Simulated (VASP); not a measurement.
Here is a VASP 6.6.1 calculation.

Contents of POSCAR:

```
MgO
1.0
    0.0000000000      2.1074818670      2.1074818670
    2.1074818670      0.0000000000      2.1074818670
    2.1074818670      2.1074818670      0.0000000000
Mg O
1 1
Direct
    1.0000000000      0.0000000000      0.0000000000
    0.5000000000      0.5000000000      0.5000000000
```

The input INCAR.step1:

```
SYSTEM = MgO
  PREC = Accurate
  ENCUT = 520
  ISMEAR = 0
  SIGMA = 0.02
  LREAL = .False.
  LASPH = .True.
  NELM = 100
  NBANDS = 11
  GGA = PE
  ALGO = Normal
  EDIFF = 1E-4
  LWAVE = .True.
  LCHARG = .False.
```

Contents of INCAR.step2:

```
SYSTEM = MgO
  PREC = Accurate
  ENCUT = 520
  EDIFF = 1E-7
  ISMEAR = 0
  SIGMA = 0.02
  LREAL = .False.
  LASPH = .True.
  NELM = 100
  ALGO = Normal
  ISIF = 2
  LWAVE = .False.
  LCHARG = .True.
  METAGGA = R2SCAN
  LMIXTAU = .True.
  LELF = .True.
  LVHAR = .True.
  NBANDS = 11
  ISTART = 1
```

KPOINTS

```
Automatic mesh
0
Gamma
  10 10 10
  0 0 0
```

Potentials or basis: VASP PAW PBE potentials, release 64 (Mg, O).

Run with:

```sh
$ cat potpaw_PBE.64/Mg/POTCAR potpaw_PBE.64/O/POTCAR > POTCAR
$ cp INCAR.step1 INCAR
$ mpirun -np 1 vasp_std > vasp.out
$ cp INCAR.step2 INCAR
$ mpirun -np 1 vasp_std > vasp.out
```

Task: Predict the band gap on the k mesh.

Result: 5.58 eV.

Task: Predict the pressure.

Result: -2.4 GPa.

Caveat: the PAW data sets were made with another functional, which shifts forces and pressure a little. r2SCAN opens gaps a little over a GGA but as a rule still falls short of measured ones.

Run time: the r2SCAN single point behind this (2 atoms in its input) took 31 s on one MPI rank of Intel Xeon Platinum 8375C (Ice Lake). The host was shared with other jobs, which can slow a run.
